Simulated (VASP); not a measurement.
Runs of VASP 6.6.1 on SbPt. The structure is that of space group Fm-3m (No. 225), or close to it. The cells are those of the table. 

| level | cell | gap on the mesh (eV) | pressure (GPa) |
| --- | --- | --- | --- |
| PBEsol | a = 3.924 Å, angles 60.0°, 2 atoms | none | -5.5 |
| PBE | a = 3.871 Å, angles 60.0°, 2 atoms | none | 5.0 |
| PBE | a = 3.845 Å, angles 60.0°, 2 atoms | none | 8.2 |
| PBE | a = 3.950 Å, angles 60.0°, 2 atoms | none | (a) |
| PBE | a = 3.898 Å, angles 60.0°, 2 atoms | none | (b) |

Alike in all rows: task single point; potentials or basis VASP PAW PBE potentials, release 64 (Pt, Sb); no spin polarisation; k mesh 12 × 12 × 12; cutoff (eV) 500; smearing gaussian 0.05 eV.

Q: Estimate the missing entries.

A: (a) -2.6; (b) 2.2.

Caveats: spin-orbit coupling is left out, which moves the levels of the heavy elements; an odd number of electrons without spin polarisation forces a metal; a magnetic or distorted state may lie lower; the cell stands under pressure (at least some runs); the cell stands under tension (at least some runs); the PAW data sets were made with another functional, which shifts forces and pressure a little (at least some runs).

A k mesh can miss the band edges, and the runs leave out spin-orbit coupling on Pt, Sb.

A gap of «none» marks levels without a gap at the run's occupations.

Wall-clock times with 2 atoms in the input: PBE single point (4 runs), 50 to 76 s each; PBEsol single point, 60 s. They ran on one MPI rank of Intel Xeon 8259CL. Launch command: `mpirun -np 1 vasp_std > vasp.out`. This isn't a like-for-like benchmark. The hosts were shared with other jobs.
